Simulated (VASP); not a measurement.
Here is a VASP 6.6.1 calculation.

Contents of INCAR:

```
  PREC = Accurate
  ENCUT = 750
  EDIFF = 1E-6
  ISMEAR = 0
  SIGMA = 0.05
  LREAL = F
  LASPH = T
  NELM = 120
  ALGO = Normal
  ISIF = 2
  LWAVE = F
  LCHARG = T
  GGA = CA
  LELF = T
  LVHAR = T
  NBANDS = 26
  GGA_COMPAT = F
```

The input KPOINTS:

```
Automatic mesh
0
Gamma
  5 5 5
```

The input POSCAR:

```
LiY3
1.0
    4.9197070000      0.0000000000      0.0000000000
    0.0000000000      4.9197070000      0.0000000000
    0.0000000000      0.0000000000      4.9197070000
Li Y
1 3
Direct
    0.0000000000      0.0000000000      0.0000000000
    0.5000000000      0.5000000000      0.0000000000
    0.5000000000      0.0000000000      0.5000000000
    0.0000000000      0.5000000000      0.5000000000
```

Potentials or basis: VASP PAW LDA potentials, release 64 (Li_sv, Y_sv).

Launch:

```bash
$ cat potpaw_LDA.64/Li_sv/POTCAR potpaw_LDA.64/Y_sv/POTCAR > POTCAR
$ mpirun -np 1 vasp_std > vasp.out
```

Task: What does it give for the band gap on the k mesh?

Result: Zero (bands 18 and 19 overlap by 0.71 eV).

Task: Predict the pressure.

Result: -3.2 GPa.

Caveat: the cell stands under tension.

Timing: the LDA single point behind this (4 atoms in its input) took 40 s on one MPI rank of Intel Xeon 8481C. The host was shared with other jobs, which can slow a run.
